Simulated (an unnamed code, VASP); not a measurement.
**One calculation of In2BiSb, two programs**

File INCAR:

```
SYSTEM = In2BiSb
PREC = Accurate ; ENCUT = 520
EDIFF = 1E-6 ; ISMEAR = -1
SIGMA = 0.02 ; LREAL = .False.
LASPH = .True. ; NELM = 100
ALGO = Normal ; ISIF = 2
LWAVE = .False. ; LCHARG = .True.
GGA = PE ; LELF = .True.
LVHAR = .True. ; NBANDS = 31
```

Contents of KPOINTS:

```
regular mesh
0
Gamma
  6 6 4
  0 0 0
```

POSCAR

```
In2BiSb
1.0
    4.9051883368      0.0000000000      0.0000000000
    0.0000000000      4.7129019377      0.0000000000
    0.0000000000      0.0000000000      6.6420055196
Sb In Bi
1 2 1
Direct
    0.0000000000      0.0000000000      0.0031417700
    0.0000000000      0.5000000000      0.7533459017
    0.5000000000      0.0000000000      0.2402216913
    0.5000000000      0.5000000000      0.5032906370
```

Input for the unnamed code:

```yaml
crystal:
  lattice:
    - [4.9051883368, 0.0, 0.0]
    - [0.0, 4.7129019377, 0.0]
    - [0.0, 0.0, 6.6420055196]
  atoms:
    - { symbol: Sb, position: [0.0, 0.0, 0.00314177] }
    - { symbol: In, position: [0.0, 0.5, 0.7533459017] }
    - { symbol: Bi, position: [0.5, 0.5, 0.503290637] }
    - { symbol: In, position: [0.5, 0.0, 0.2402216913] }
kpoints:
  mp_grid: { grid: [6, 6, 4] }
  band_path:
    path:
      - [0.0, 0.0, 0.0]
      - [0.0, 0.5, 0.0]
      - [0.5, 0.5, 0.0]
      - [0.0, 0.0, 0.5]
      - [0.0, 0.5, 0.5]
      - [0.5, 0.5, 0.5]
    npoints: 1
hamiltonian:
  xc: pbe
scf:
  occupations: { method: fermi_dirac, width: 0.02 }
  n_extra_bands: 5
output:
  forces: true
  stress: true
  eigenvalues: true
```

Change from the starting cell: uniaxial_x strain +4.1%.

Alike in both runs: task single point; functional PBE; k mesh 6 × 6 × 4; occupations fermi-dirac, width 0.02 eV; no spin polarisation.

```csv
,VASP,unnamed code
version,VASP 6.6.1,unnamed code
potentials or method,"VASP PAW PBE potentials, release 64 (Sb, In_d, Bi_d)","plane waves, PAW"
plane-wave cutoff (eV),520,420
valence electrons in the cell,46,56
```

The unnamed code gave:

```
pressure (GPa)                     : 0.0
rms of the force components (eV/Å) : 0.016
```

**Question.** Estimate VASP's values.

**Answer.** Pressure (GPa): -0.1; rms of the force components (eV/Å): 0.016.

VASP's potentials hold 46 valence electrons a cell and the unnamed code's 56, so a difference there can come from the potentials and not from the codes.

Spin-orbit coupling is off throughout.
